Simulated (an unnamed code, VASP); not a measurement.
## Two plane-wave programs on Ca

The input INCAR:

```
ALGO = Fast
EDIFF = 1E-6
ENCUT = 520
GGA = PE
ISIF = 2
ISMEAR = 0
LASPH = True
LCHARG = False
LREAL = False
LWAVE = False
NBANDS = 17
NELM = 60
PREC = Accurate
SIGMA = 0.1
```

File KPOINTS:

```
k-points
0
Gamma
  12 12 6
```

File POSCAR:

```
Ca
1.0
    1.9712759950     -3.3954901800      0.0000000000
    1.9712759950      3.3954901800      0.0000000000
    0.0000000000      0.0000000000      6.5091117400
Ca
2
Direct
    0.8355866000      0.1644134000      0.2845669285
    0.1644134000      0.8355866000      0.7500000000
```

Input for the unnamed code:

```yaml
crystal:
  lattice:
    - [1.971275995, -3.39549018, 0.0]
    - [1.971275995, 3.39549018, 0.0]
    - [0.0, 0.0, 6.50911174]
  atoms:
    - { symbol: Ca, position: [0.8355866, 0.1644134, 0.2845669285] }
    - { symbol: Ca, position: [0.1644134, 0.8355866, 0.75] }
basis:
  ecutwfc: 420
kpoints:
  mp_grid: { grid: [12, 12, 6] }
hamiltonian:
  xc: pbe
scf:
  occupations: { method: gaussian, width: 0.1 }
output:
  forces: true
  stress: true
  eigenvalues: true
  populations: true
```

Change from the starting cell: one atom moved.

Alike in both runs: task single point; functional PBE; k mesh 12 × 12 × 6; occupations gaussian, width 0.1 eV; no spin polarisation.

```csv
,VASP,unnamed code
version,VASP 6.6.1,unnamed code
potentials or method,"VASP PAW PBE potentials, release 64 (Ca_sv)","scalar-relativistic, plane waves, PAW"
plane-wave cutoff (eV),520,420
valence electrons in the cell,20,20
```

|  | VASP | unnamed code | unnamed code less VASP |
| --- | --- | --- | --- |
| gap on the k mesh at the Fermi level (eV) | none | none | - |
| pressure (GPa) | -0.3 | -0.3 | +0.01 |
| traceless stress, the component that is largest in VASP (GPa) | -0.13 | -0.13 | +0.001 |
| rms of the force components (eV/Å) | 0.195 | 0.195 | -0.0003 |

Atom by atom the forces differ by 0.000 eV/Å (rms over components). A gap of «none» marks a metal or a gap that the smearing closes. With one functional, cell and mesh, what is left measures potentials, basis and numerics.

Cost of the runs:

- unnamed code: 30 s of wall time on 1 thread (processor not recorded), started by `dft run input.yaml --threads 1 --pin off --max-ram 1331MiB --backend cpu --events-out ev --progress --plain --runs-dir out`.

Each time is that of a single run on a host shared with other jobs, which can slow it. A time includes anything else that the run computed. The unnamed code was a development build.
